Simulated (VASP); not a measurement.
# GaN in VASP: further runs

GaN is run at these levels: PBE+D3(BJ); tasks: single point.

All numbers are computed with VASP 6.6.1; they aren't measurements. Logs are shortened: lines on timing, memory, paths and dates and some standing lists are left out, and cuts for length are marked.

### Step 1. The cell of the first run

The cell holds a slab with vacuum, 2 atoms: a = 3.275 Å, b = 3.275 Å, c = 28.000 Å, α = 90.00°, β = 90.00°, γ = 120.00°.

### Step 2. Single point, PBE+D3(BJ)

Input file INCAR:

```
SYSTEM = GaN
PREC = Accurate ; ENCUT = 520
EDIFF = 1E-6 ; ISMEAR = 0
SIGMA = 0.02 ; LREAL = .FALSE.
LASPH = .TRUE. ; NELM = 120
ALGO = Normal ; ISIF = 2
LWAVE = .FALSE. ; LCHARG = .TRUE.
LDIPOL = .TRUE. ; IDIPOL = 3
DIPOL = 0.5 0.5 0.500 ; GGA = PE
IVDW = 12 ; LELF = .TRUE.
LVHAR = .TRUE. ; LVACPOTAV = .TRUE.
NBANDS = 16 ; GGA_COMPAT = .FALSE.
NELMDL = -8
```

Input file KPOINTS:

```
Automatic mesh
0
G
  12 12 1
  0 0 0
```

Input file POSCAR:

```
GaN
1.0
    3.2750000000      0.0000000000      0.0000000000
   -1.6375000000      2.8362331974      0.0000000000
    0.0000000000      0.0000000000     28.0000000000
Ga N
1 1
Direct
    0.3333333333      0.6666666667      0.5000000000
    0.6666666667      0.3333333333      0.5000000000
```

Potentials or basis: VASP PAW PBE potentials, release 64 (Ga_d, N).

The run is started by

```console
$ cat potpaw_PBE.64/Ga_d/POTCAR potpaw_PBE.64/N/POTCAR > POTCAR
$ mpirun -np 1 vasp_std > vasp.out
```

OUTCAR:

```text
SYSTEM = GaN
   PREC = Accurate
   ENCUT = 520
   EDIFF = 1E-6
   ISMEAR = 0
   LREAL = .FALSE.
   LASPH = .TRUE.
   NELM = 120
   ISIF = 2
   GGA = PE
   IVDW = 12
   NELMDL = -8
 IVDW          = 12

 ion  position               nearest neighbor table
   1  0.333  0.667  0.500-   2 1.89   2 1.89   2 1.89
   2  0.667  0.333  0.500-   1 1.89   1 1.89   1 1.89

  LATTYP: Found a hexagonal cell.
 ALAT       =     3.2750000000
 C/A-ratio  =     8.5496183206

  Lattice vectors:

 A1 = (   3.2750000000,   0.0000000000,   0.0000000000)
 A2 = (  -1.6375000000,   2.8362331974,   0.0000000000)
 A3 = (   0.0000000000,   0.0000000000,  28.0000000000)

Analysis of symmetry for initial positions (statically):
=====================================================================
 Subroutine PRICEL returns:
 Original cell was already a primitive cell.

 Routine SETGRP: Setting up the symmetry group for a
 hexagonal supercell.

 Subroutine GETGRP returns: Found 12 space group operations
 (whereof 12 operations were pure point group operations)
 out of a pool of 24 trial point group operations.

The static configuration has the point symmetry D_3h.

Analysis of symmetry for dynamics (positions and initial velocities):
=====================================================================
 Subroutine PRICEL returns:
 Original cell was already a primitive cell.

 Routine SETGRP: Setting up the symmetry group for a
 hexagonal supercell.

 Subroutine GETGRP returns: Found 12 space group operations
 (whereof 12 operations were pure point group operations)
 out of a pool of 24 trial point group operations.

The dynamic configuration has the point symmetry D_3h.

 Subroutine INISYM returns: Found 12 space group operations
 (whereof 12 operations are pure point group operations),
 and found     1 'primitive' translations

----------------------------------------------------------------------------------------

                                     Primitive cell

  volume of cell :     260.0826

  direct lattice vectors                    reciprocal lattice vectors
     3.275000000  0.000000000  0.000000000     0.305343511  0.176290159  0.000000000
    -1.637500000  2.836233197  0.000000000     0.000000000  0.352580317  0.000000000
     0.000000000  0.000000000 28.000000000     0.000000000  0.000000000  0.035714286

  length of vectors
[... 79 lines left out ...]
   NSW    =      0    number of steps for IOM
   IBRION =     -1    ionic relax: 0-MD 1-quasi-New 2-CG
   NFREE  =      0    steps in history (QN), initial steepest desc. (CG)
   ISIF   =      2    stress and relaxation
   ISYM   =      2    0-nonsym 1-usesym 2-fastsym
   POTIM  = 0.5000    time-step for ionic-motion
   TEBEG  =    0.0;   TEEND  =   0.0 temperature during run
   PSTRESS=    0.0 pullay stress
   NELECT =      18.0000    total number of electrons
   NUPDOWN=      -1.0000    fix difference up-down
   EMIN   =  10.00;   EMAX   =-10.00  energy-range for DOS
   EFERMI =   0.00;   METHOD = LEGACY
   ISMEAR =     0;   SIGMA  =   0.02  broadening in eV -4-tet -1-fermi 0-gaus
   EFERMI_NEDOS =   21; number of points for ismear=-14 and -15
   IALGO  =     38    algorithm
   IMIX   =      4    mixing-type and parameters
     AMIX     =   0.40;   BMIX     =  1.00
     AMIX_MAG =   1.60;   BMIX_MAG =  1.00
  volume/ion in A,a.u.               =     130.04       877.56
  Fermi-wavevector in a.u.,A,eV,Ry     =   0.672143  1.270167  6.146795  0.451777
  Thomas-Fermi vector in A             =   1.748175
   LORBIT       =      0    0 simple, 1 ext, 2 COOP (PROOUT), +10 PAW based schemes
   GGA     = PE    functional components
   LHFCALC =     F    Hartree Fock is set to
   AEXX    =    0.0000 exact exchange contribution
   IVDW    =    12    specifies the selected vdW correction
   LEPSILON=     F    determine dielectric tensor
   LRPA    =     F    only Hartree local field effects (RPA)
 non-spin polarized calculation
 Gauss-broadening in eV      SIGMA  =   0.02
  energy-cutoff  :      520.00
  volume of cell :      260.08
 maximum number of plane-waves:      7062
   NGX = 13   NGY = 13   NGZ =105

 dipolmoment           0.000000      0.000000      0.000000 electrons x Angstroem

 number of electron      18.0000010 magnetization

 dipolmoment           0.000000      0.000000     -0.000000 electrons x Angstroem

 Free energy of the ion-electron system (eV)
  ---------------------------------------------------
  ext. energy  EPLUGINS =         0.00000000
  ---------------------------------------------------
  free energy    TOTEN  =       -11.41451061 eV

  energy without entropy =      -11.41451061  energy(sigma->0) =      -11.41451061

 E-fermi :  -4.2860     XC(G=0):  -1.5723

 val. band max:       -4.4045341824   @ k =   0.3333   0.3333   0.0000
 cond. band min:      -2.6132162947   @ k =   0.0000   0.0000   0.0000
 fundamental gap:      1.7913178877
 Fermi energy:        -4.2860104277

 k-point     1 :       0.0000    0.0000    0.0000
  band No.  band energies     occupation
      1     -19.4602      2.00000
      2     -17.8506      2.00000
      3     -17.8506      2.00000
      4     -17.6838      2.00000
      5     -17.6838      2.00000
      6     -16.9655      2.00000
[... 338 lines left out ...]
      3     -17.7670      2.00000
      4     -17.7267      2.00000
      5     -17.6029      2.00000
      6     -15.4882      2.00000
[... 8 lines left out ...]
     15       6.4869      0.00000
     16       6.8174      0.00000

------------------------ aborting loop because EDIFF is reached ----------------------------------------

 Edisp (eV)   -0.16920

 E8    (eV) :    -0.0719

  FORCE on cell =-STRESS in cart. coord.  units (eV):
  Direction    XX          YY          ZZ          XY          YZ          ZX
  --------------------------------------------------------------------------------------
  -------------------------------------------------------------------------------------
  Total      -2.17689    -2.17689    -0.01056     0.00000     0.00000     0.00000
  in kB     -13.41022   -13.41022    -0.06505     0.00000     0.00000     0.00000
  external pressure =       -8.96 kB  Pullay stress =        0.00 kB

 VOLUME and BASIS-vectors are now :
 -----------------------------------------------------------------------------
  energy-cutoff  :      520.00
  volume of cell :      260.08
      direct lattice vectors                 reciprocal lattice vectors
     3.275000000  0.000000000  0.000000000     0.305343511  0.176290159  0.000000000
    -1.637500000  2.836233197  0.000000000     0.000000000  0.352580317  0.000000000
     0.000000000  0.000000000 28.000000000     0.000000000  0.000000000  0.035714286

 POSITION                                       TOTAL-FORCE (eV/Angst)
 -----------------------------------------------------------------------------------
     -0.00000      1.89082     14.00000         0.000000      0.000000      0.000000
      1.63750      0.94541     14.00000        -0.000000     -0.000000      0.000000
 -----------------------------------------------------------------------------------
    total drift:                                0.000004     -0.000002     -0.000000

  FREE ENERGIE OF THE ION-ELECTRON SYSTEM (eV)
  ---------------------------------------------------
  free  energy   TOTEN  =       -11.5837058204 eV

  energy  without entropy=      -11.5837058204  energy(sigma->0) =      -11.58370582

 vacuum level on the upper side and lower side of the slab         0.912         0.912
```

Wall time 2.5 min (1 thread of Intel Xeon 8481C, shared host); peak memory 0.37 GiB.

Results:

- Free energy: -11.5837 eV
- Band gap on the k mesh: 1.79 eV (least direct gap 2.23 eV)
- Dispersion energy per atom: -0.085 eV

### Step 3. Single point, PBE+D3(BJ)

This run uses another cell than the first one.

Input file INCAR:

```
SYSTEM = GaN
  ALGO = Normal
  DIPOL = 0.5 0.5 0.500
  EDIFF = 1E-6
  ENCUT = 520
  GGA = PE
  GGA_COMPAT = .FALSE.
  IDIPOL = 3
  ISIF = 2
  ISMEAR = 0
  IVDW = 12
  LASPH = .TRUE.
  LCHARG = .FALSE.
  LDIPOL = .TRUE.
  LREAL = .FALSE.
  LWAVE = .FALSE.
  NBANDS = 16
  NELM = 120
  NELMDL = -8
  PREC = Accurate
  SIGMA = 0.02
```

Input file KPOINTS:

```
k-points
0
G
  12 12 1
  0 0 0
```

Input file POSCAR:

```
GaN
1.0
    3.2130000000      0.0000000000      0.0000000000
   -1.6065000000      2.7825396224      0.0000000000
    0.0000000000      0.0000000000     28.0000000000
Ga N
1 1
Direct
    0.3333333333      0.6666666667      0.5000000000
    0.6666666667      0.3333333333      0.5000000000
```

Potentials or basis: VASP PAW PBE potentials, release 64 (Ga_d, N).

The run is started by

```console
$ cat potpaw_PBE.64/Ga_d/POTCAR potpaw_PBE.64/N/POTCAR > POTCAR
$ mpirun -np 1 vasp_std > vasp.out
```

Run time: 2.5 min. Hardware: 1 thread of Intel Xeon 8481C, shared host; peak memory 0.35 GiB.

Results (log left out):

| Item | Value |
| --- | --- |
| Free energy | -11.6309 eV |
| Band gap on the k mesh | 2.15 eV (least direct gap 2.46 eV) |
| Dispersion energy per atom | -0.088 eV |

Levels at points of the mesh, in eV from the valence-band top:
| k point | band 5 | band 6 | band 7 | band 8 | band 9 | band 10 | band 11 | band 12 | band 13 | band 14 |
| --- | --- | --- | --- | --- | --- | --- | --- | --- | --- | --- |
| (0.00, 0.00, 0.00) | -13.13 | -12.46 | -2.57 | -0.31 | -0.31 | 2.15 | 4.77 | 5.12 | 5.40 | 5.61 |
| (0.50, 0.00, 0.00) | -13.06 | -11.28 | -6.08 | -2.08 | -0.34 | 4.75 | 5.22 | 8.25 | 9.23 | 9.49 |

### Step 4. Single point, PBE+D3(BJ)

This run uses another cell than the first one.

Input file INCAR:

```
SYSTEM = GaN
PREC = Accurate
ENCUT = 520
EDIFF = 1E-6
ISMEAR = 0
SIGMA = 0.02
LREAL = .False.
LASPH = .True.
NELM = 120
ALGO = Normal
ISIF = 2
LWAVE = .False.
LCHARG = .False.
LDIPOL = .True.
IDIPOL = 3
DIPOL = 0.5 0.5 0.500
GGA = PE
IVDW = 12
NBANDS = 16
GGA_COMPAT = .False.
NELMDL = -8
```

Input file KPOINTS:

```
Automatic mesh
0
Gamma
  12 12 1
  0 0 0
```

Input file POSCAR:

```
GaN
1.0
    2.9660000000      0.0000000000      0.0000000000
   -1.4830000000      2.5686313476      0.0000000000
    0.0000000000      0.0000000000     28.0000000000
Ga N
1 1
Direct
    0.3333333333      0.6666666667      0.5000000000
    0.6666666667      0.3333333333      0.5000000000
```

The run is started by

```console
$ cat potpaw_PBE.64/Ga_d/POTCAR potpaw_PBE.64/N/POTCAR > POTCAR
$ mpirun -np 1 vasp_std > vasp.out
```

Run time: 2.8 min. Hardware: 1 thread of Intel Xeon 8481C, shared host; peak memory 0.37 GiB.

It converged, with:

- Free energy: -10.8515 eV
- Band gap on the k mesh: 2.75 eV
- Dispersion energy per atom: -0.105 eV

Levels at points of the mesh, in eV from the valence-band top:
| k point | band 6 | band 7 | band 8 | band 9 | band 10 | band 11 | band 12 | band 13 |
| --- | --- | --- | --- | --- | --- | --- | --- | --- |
| (0.00, 0.00, 0.00) | -12.43 | -3.84 | 0.00 | 0.00 | 2.75 | 4.27 | 4.67 | 5.02 |
| (0.50, 0.00, 0.00) | -11.21 | -7.03 | -2.53 | -0.88 | 4.83 | 6.56 | 8.70 | 9.51 |

### Step 5. Single point, PBE+D3(BJ)

This run uses another cell than the first one.

Input file INCAR:

```
SYSTEM = GaN
  ALGO = Normal
  DIPOL = 0.5 0.5 0.500
  EDIFF = 1E-6
  ENCUT = 520
  GGA = PE
  GGA_COMPAT = .False.
  IDIPOL = 3
  ISIF = 2
  ISMEAR = 0
  IVDW = 12
  LASPH = .True.
  LCHARG = .True.
  LDIPOL = .True.
  LELF = .True.
  LREAL = .False.
  LVACPOTAV = .True.
  LVHAR = .True.
  LWAVE = .False.
  NBANDS = 16
  NELM = 120
  NELMDL = -8
  PREC = Accurate
  SIGMA = 0.02
```

Input file KPOINTS:

```
k-points
0
Gamma
  12 12 1
  0 0 0
```

Input file POSCAR:

```
GaN
1.0
    3.0900000000      0.0000000000      0.0000000000
   -1.5450000000      2.6760184977      0.0000000000
    0.0000000000      0.0000000000     28.0000000000
Ga N
1 1
Direct
    0.3333333333      0.6666666667      0.5000000000
    0.6666666667      0.3333333333      0.5000000000
```

The run is started by

```console
$ cat potpaw_PBE.64/Ga_d/POTCAR potpaw_PBE.64/N/POTCAR > POTCAR
$ mpirun -np 1 vasp_std > vasp.out
```

Wall time 2.4 min (1 thread of Intel Xeon 8481C, shared host); peak memory 0.36 GiB.

It converged, with:

```yaml
Free_energy: -11.4730 eV
Band_gap_on_the_k_mesh: 2.76 eV
Dispersion_energy_per_atom: -0.096 eV
```

Levels at points of the mesh, in eV from the valence-band top:
```tsv
k point	band 5	band 6	band 7	band 8	band 9	band 10	band 11	band 12	band 13	band 14
(0.00, 0.00, 0.00)	-12.85	-12.23	-2.96	0.00	0.00	2.76	4.76	5.16	5.44	5.55
(0.50, 0.00, 0.00)	-12.83	-11.03	-6.34	-2.11	-0.40	5.00	6.07	8.69	9.57	9.85
```

### Step 6. Overview

| cell | gap on the mesh (eV) |
| --- | --- |
| a = 3.275, b = 3.275, c = 28.000 Å, angles 90.0, 90.0, 120.0°, 2 atoms | 1.79 |
| a = 3.213, b = 3.213, c = 28.000 Å, angles 90.0, 90.0, 120.0°, 2 atoms | 2.15 |
| a = 2.966, b = 2.966, c = 28.000 Å, angles 90.0, 90.0, 120.0°, 2 atoms | 2.75 |
| a = 3.090, b = 3.090, c = 28.000 Å, angles 90.0, 90.0, 120.0°, 2 atoms | 2.76 |

Alike in all rows: task single point; level PBE+D3(BJ); potentials or basis VASP PAW PBE potentials, release 64 (Ga_d, N); no spin polarisation; k mesh 12 × 12 × 1; cutoff (eV) 520; smearing gaussian 0.02 eV.

Total energies depend on the potentials used, so only differences within one code and one set of settings carry meaning.
